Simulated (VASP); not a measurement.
Hf3H8, 11 atoms in the cell. Symmetry: Pm-3m, No. 221, cubic system. The conventional cell has a = 4.654 Å, b = 4.654 Å, c = 4.654 Å, α = 90.00°, β = 90.00°, γ = 90.00°. Hf (site symmetry 4/mmm) has 8 H at 2.03 Å within 2.7 Å. H (site symmetry 3m) has 3 Hf at 2.03 Å and 6 H at 2.28 to 2.37 Å within 2.7 Å. The cell was generated, and may not be a known phase.

* Program: VASP 6.6.1
* Task: single point
* Functional: PBE
* Potentials or basis: VASP PAW PBE potentials, release 64 (Hf_pv, H)
* Cutoff: 520 eV
* k mesh: 4 × 4 × 4
* Occupations: gaussian, width 0.1 eV
* Spin: no spin polarisation
* Dipole correction: no
* Further INCAR settings: ALGO = Normal; EDIFF = 1e-06; NBANDS = 30

Potentials or basis: VASP PAW PBE potentials, release 64 (Hf_pv, H).

Command:

```bash
$ cat potpaw_PBE.64/Hf_pv/POTCAR potpaw_PBE.64/H/POTCAR > POTCAR
$ mpirun -np 1 vasp_std > vasp.out
```

Hardware: 1 thread of Intel Xeon 8259CL (shared host).

**Question.** How long does it take, and how much memory?

**Answer.** It took 39 s on 1 thread of Intel Xeon 8259CL, with other jobs on the host, peak memory 0.21 GiB. Counts: scf iterations 14, k points 10.
